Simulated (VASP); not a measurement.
# BeZn15O15 (a cell with a defect) (vacancy hop of O beside Be) in VASP: further runs, part 2 of 2

VASP 6.6.1.

## (3) Single point, PBE

INCAR

```
ALGO = Normal
EDIFF = 1E-6
ENCUT = 520
GGA = PE
GGA_COMPAT = F
ISIF = 2
ISMEAR = -1
LASPH = T
LCHARG = F
LREAL = Auto
LWAVE = F
NBANDS = 157
NELM = 120
PREC = Accurate
SIGMA = 0.01
```

KPOINTS

```
k-points
0
Gamma
  1 1 1
```

POSCAR

```
BeZn15O15
1.0
    6.5598299800      0.0000000000      0.0000000000
   -3.2799149900      5.6809794100      0.0000000000
    0.0000000000      0.0000000000     10.5880969600
Zn O Be
15 15 1
Direct
    0.3140358995      0.1572431328      0.2620234789
    0.1650579740      0.3298552705      0.0018752189
    0.3486528601      0.1744824138      0.7429065893
    0.1689093750      0.3267797445      0.4939596813
    0.3300103817      0.6652587040      0.2468662697
    0.1649833651      0.8355091011      0.0018866469
    0.3356941787      0.6680367461      0.7530203048
    0.1687994612      0.8425056059      0.4939933040
    0.8195593091      0.1672917523      0.2589821391
    0.6622843271      0.3312624222      0.0033692551
    0.8410152341      0.1725172597      0.7475107217
    0.8194926555      0.6526570037      0.2589706168
    0.6705325974      0.8354499563      0.0022571573
    0.8408899103      0.6687617972      0.7475432110
    0.6611933221      0.8307982936      0.5054785596
    0.1542981196      0.3263021860      0.1922865844
    0.3339850024      0.1671292803      0.9312116273
    0.1763406710      0.3359873117      0.6818279080
    0.3339289191      0.6672145288      0.4360025241
    0.1542249097      0.8284154299      0.1922915900
    0.3331042358      0.6667496441      0.9421241643
    0.1762201235      0.8406413147      0.6818620029
    0.8088674087      0.1881279482      0.4516650176
    0.6425134348      0.3214366517      0.1922238725
    0.8323005607      0.1692498653      0.9357049749
    0.6837778765      0.3420197223      0.6610418309
    0.8087651998      0.6210332313      0.4516599176
    0.6693126854      0.8348982909      0.1938836608
    0.8321953139      0.6633113286      0.9357365197
    0.6711076230      0.8357323020      0.6913498269
    0.7428174671      0.3715700846      0.5152493428
```

Potentials or basis: VASP PAW PBE potentials, release 64 (Zn, O, Be).

The run is started by

```console
cat potpaw_PBE.64/Zn/POTCAR potpaw_PBE.64/O/POTCAR potpaw_PBE.64/Be/POTCAR > POTCAR
mpirun -np 1 vasp_gam > vasp.out
```

OUTCAR:

```text
EDIFF = 1E-6
   ENCUT = 520
   GGA = PE
   ISIF = 2
   ISMEAR = -1
   LASPH = T
   LREAL = Auto
   NELM = 120
   PREC = Accurate

 ion  position               nearest neighbor table
   1  0.314  0.157  0.262-  24 2.01  16 2.01  20 2.01   4 3.04   8 3.04
   2  0.165  0.330  0.002-  21 2.02  25 2.02  16 2.02  17 2.03
   3  0.349  0.174  0.743-  17 2.00  18 2.00  22 2.00  26 2.09
   4  0.169  0.327  0.494-  18 1.99  19 2.03  23 2.11   1 3.04
   5  0.330  0.665  0.247-  19 2.00  28 2.01  20 2.01  16 2.01
   6  0.165  0.836  0.002-  21 2.02  29 2.02  20 2.02  17 2.03
   7  0.336  0.668  0.753-  21 2.00  30 2.01  18 2.03  22 2.03
[... 21 lines left out ...]
  29  0.832  0.663  0.936-  14 1.99   6 2.02  10 2.02  13 2.02
  30  0.671  0.836  0.691-  15 1.97  14 2.00  11 2.00   7 2.01
  31  0.743  0.372  0.515-  26 1.58  23 1.62  27 1.62

  LATTYP: Found a hexagonal cell.
 ALAT       =     6.5598299800
 C/A-ratio  =     1.6140810040

  Lattice vectors:

 A1 = (   6.5598299800,   0.0000000000,   0.0000000000)
 A2 = (  -3.2799149900,   5.6809794100,   0.0000000000)
 A3 = (   0.0000000000,   0.0000000000,  10.5880969600)

[... 213 lines left out ...]
 Fermi energy:         1.1302147482

 k-point     1 :       0.0000    0.0000    0.0000
  band No.  band energies     occupation
      1     -16.8859      2.00000
      2     -16.5247      2.00000
      3     -16.4845      2.00000
      4     -16.4089      2.00000
      5     -16.3736      2.00000
      6     -16.1543      2.00000
[... 140 lines left out ...]
    147       6.4177      0.00000
    148       6.4916      0.00000
 [bands above 148 left out]

------------------------ aborting loop because EDIFF is reached ----------------------------------------

  FORCE on cell =-STRESS in cart. coord.  units (eV):
  Direction    XX          YY          ZZ          XY          YZ          ZX
  --------------------------------------------------------------------------------------
  -------------------------------------------------------------------------------------
  Total        0.8670069     -1.2404111    -11.4616532      1.8259487      1.2442280      2.1588231
  in kB        3.5204600     -5.0366585    -46.5397598      7.4142198      5.0521572      8.7658477
  external PRESSURE =     -16.0186528 kB  Pullay stress =       0.0000000 kB

 VOLUME and BASIS-vectors are now :
 -----------------------------------------------------------------------------
  energy-cutoff  :      520.00
  volume of cell :      394.58
      direct lattice vectors                 reciprocal lattice vectors
     6.559829980  0.000000000  0.000000000     0.152442975  0.088012993  0.000000000
    -3.279914990  5.680979410  0.000000000     0.000000000  0.176025986  0.000000000
     0.000000000  0.000000000 10.588096960     0.000000000  0.000000000  0.094445678

 POSITION                                       TOTAL-FORCE (eV/Angst)
 -----------------------------------------------------------------------------------
      1.54428      0.89329      2.77433         0.003746      0.001512      0.066430
      0.00086      1.87390      0.01985        -0.000041     -0.000668      0.005517
      1.71482      0.99123      7.86597         0.020118      0.011284      0.000604
      0.03621      1.85643      5.23009         0.035170     -0.021559     -0.033860
     -0.01718      3.77932      2.61384        -0.000056     -0.000834     -0.011174
     -1.65814      4.74651      0.01998        -0.000713     -0.000148      0.004910
[... 23 lines left out ...]
      1.66122      4.74778      7.32008        -0.000221      0.000090      0.017851
      3.65404      2.11088      5.45551        -0.012462     -0.006667     -0.013442
 -----------------------------------------------------------------------------------
    total drift:                               -0.007204     -0.003595     -0.008644

  FREE ENERGIE OF THE ION-ELECTRON SYSTEM (eV)
  ---------------------------------------------------
  free  energy   TOTEN  =      -135.2021162589 eV

  energy  without entropy=     -135.2021162589  energy(sigma->0) =     -135.20211626
```

OSZICAR:

```text
N       E                     dE             d eps       ncg     rms          rms(c)
DAV:   1     0.491775282255E+04    0.49178E+04   -0.13148E+05   314   0.281E+03
DAV:   2     0.111397274158E+04   -0.38038E+04   -0.36526E+04   314   0.801E+02
DAV:   3     0.866441226403E+01   -0.11053E+04   -0.10241E+04   327   0.318E+02
[... 11 lines left out ...]
DAV:  15    -0.135202120530E+03   -0.59544E-04   -0.82906E-04   412   0.230E-01    0.417E-02
DAV:  16    -0.135202112346E+03    0.81845E-05   -0.18208E-04   428   0.145E-01    0.196E-02
DAV:  17    -0.135202113003E+03   -0.65719E-06   -0.66552E-05   460   0.660E-02    0.112E-02
DAV:  18    -0.135202115704E+03   -0.27006E-05   -0.41988E-05   436   0.507E-02    0.729E-03
DAV:  19    -0.135202116259E+03   -0.55526E-06   -0.72934E-06   324   0.142E-02
   1 F= -.13520212E+03 E0= -.13520212E+03  d E =-.608657E-13
```

Wall time 1.9 min (1 thread of Intel Xeon 6975P-C (Granite Rapids), shared host); peak memory 0.45 GiB.

Results:

| Property | Result |
| --- | --- |
| Free energy | -135.2021 eV |
| Pressure | -1.6 GPa |
| Largest force | 0.067 eV/Å |
| Band gap on the k mesh | 1.79 eV |

Forces on the atoms (eV/Å):
```
Zn   0.004  0.002  0.066
Zn   0.000 -0.001  0.006
Zn   0.020  0.011  0.001
Zn   0.035 -0.022 -0.034
Zn   0.000 -0.001 -0.011
Zn  -0.001  0.000  0.005
Zn  -0.005 -0.002 -0.004
Zn   0.000  0.040 -0.035
Zn  -0.006  0.002  0.012
Zn   0.007  0.005  0.011
Zn  -0.007  0.011  0.002
Zn  -0.001 -0.007  0.012
Zn   0.002  0.001  0.007
Zn   0.007 -0.011  0.001
Zn   0.016  0.009 -0.022
O   -0.011  0.000 -0.010
O   -0.008 -0.004 -0.008
O   -0.002  0.008  0.011
O   -0.004 -0.002 -0.011
O   -0.005 -0.010 -0.009
O   -0.001 -0.001 -0.003
O    0.007 -0.006  0.011
O   -0.021  0.005  0.009
O   -0.004 -0.001  0.008
O   -0.004  0.003  0.000
O   -0.004 -0.002 -0.025
O   -0.006 -0.021  0.008
O    0.007  0.003 -0.001
O    0.000 -0.004  0.000
O    0.000  0.000  0.018
Be  -0.012 -0.007 -0.013
```

Caveat: the k points lie up to 1.11 Å⁻¹ apart.

## (4) Single point, PBE

INCAR

```
PREC = Accurate ; ENCUT = 520
EDIFF = 1E-6 ; ISMEAR = -1
SIGMA = 0.01 ; LREAL = Auto
LASPH = T ; NELM = 120
ALGO = Normal ; ISIF = 2
LWAVE = F ; LCHARG = T
GGA = PE ; LELF = T
LVHAR = T ; NBANDS = 157
GGA_COMPAT = F
```

KPOINTS

```
regular mesh
0
Gamma
  1 1 1
```

POSCAR

```
BeZn15O15
1.0
    6.5598299800      0.0000000000      0.0000000000
   -3.2799149900      5.6809794100      0.0000000000
    0.0000000000      0.0000000000     10.5880969600
Zn O Be
15 15 1
Direct
    0.3229576875      0.1603765714      0.2375057585
    0.1632020114      0.3253896673     -0.0036552366
    0.3419413566      0.1712752203      0.7284611228
    0.1779825008      0.3456900401      0.5071985098
    0.3293520412      0.6646463096      0.2470019882
    0.1616843444      0.8354237285     -0.0052092458
    0.3283624728      0.6644178279      0.7589385543
    0.1780979178      0.8357963755      0.5062416807
    0.8274329092      0.1690895056      0.2562155419
    0.6553710416      0.3270717716     -0.0015377645
    0.8230892591      0.1586335621      0.7551788608
    0.8276958671      0.6590043247      0.2557978086
    0.6642774000      0.8304763421      0.0086263849
    0.8217093398      0.6608804097      0.7521429989
    0.6689741499      0.8366557343      0.4994703033
    0.1591845060      0.3275296152      0.1884870348
    0.3323827049      0.1655003358      0.9190764910
    0.1480649036      0.3330886918      0.6944636064
    0.3373721722      0.6701152610      0.4349575771
    0.1585390177      0.8301934683      0.1865867877
    0.3310370087      0.6646874997      0.9465722724
    0.1489441447      0.8159754974      0.6934121427
    0.8191129810      0.1956166217      0.4471309639
    0.6534055372      0.3269332391      0.1881602527
    0.8250277581      0.1615151075      0.9414231885
    0.4210158525      0.2136925541      0.5310880719
    0.8200676701      0.6279804489      0.4466922638
    0.6696326508      0.8350232693      0.1981315441
    0.8239122815      0.6606742833      0.9385164338
    0.6624839237      0.8314687766      0.6873428745
    0.6892598506      0.3468893051      0.4787026431
```

The run is started by

```console
cat potpaw_PBE.64/Zn/POTCAR potpaw_PBE.64/O/POTCAR potpaw_PBE.64/Be/POTCAR > POTCAR
mpirun -np 1 vasp_gam > vasp.out
```

It took 1.7 min on 1 thread of Intel Xeon 6975P-C (Granite Rapids), shared host; peak memory 0.44 GiB.

The run converged. Its results:

```yaml
Free_energy: -134.9126 eV
Pressure: -0.5 GPa
Largest_force: 0.120 eV/Å
Band_gap_on_the_k_mesh: 2.06 eV
```

Forces on the atoms (eV/Å):
```
Zn   0.003  0.004  0.038
Zn   0.011 -0.008  0.000
Zn   0.043  0.029 -0.013
Zn  -0.002 -0.026 -0.035
Zn  -0.008 -0.004 -0.007
Zn   0.000  0.020  0.007
Zn   0.014  0.009  0.000
Zn  -0.016  0.023 -0.024
Zn   0.007  0.009  0.005
Zn   0.002  0.001  0.004
Zn  -0.059  0.027 -0.018
Zn   0.011  0.000  0.012
Zn   0.006  0.010  0.006
Zn  -0.002 -0.040  0.007
Zn   0.020  0.005 -0.019
O   -0.018  0.012 -0.007
O    0.009  0.009 -0.006
O    0.010  0.016  0.018
O   -0.001  0.000 -0.016
O    0.000 -0.018  0.002
O    0.012  0.010  0.014
O    0.016  0.001  0.024
O   -0.007  0.001  0.021
O    0.026  0.017  0.000
O   -0.005 -0.002  0.013
O   -0.038 -0.065 -0.093
O   -0.007 -0.020  0.033
O    0.010  0.005  0.007
O    0.001  0.005  0.033
O   -0.019 -0.015  0.005
Be  -0.014 -0.015 -0.010
```

Stress tensor (GPa, compression positive):
```
 0.26  0.15  0.06
 0.15  0.06  0.03
 0.06  0.03 -1.74
```

Levels at points of the mesh, in eV from the valence-band top:
| k point | band 132 | band 133 | band 134 | band 135 | band 136 | band 137 | band 138 | band 139 | band 140 | band 141 |
| --- | --- | --- | --- | --- | --- | --- | --- | --- | --- | --- |
| (0.00, 0.00, 0.00) | -0.39 | -0.37 | -0.07 | -0.02 | 0.00 | 2.06 | 2.91 | 3.65 | 4.26 | 4.71 |

Caveat: the k points lie up to 1.11 Å⁻¹ apart.
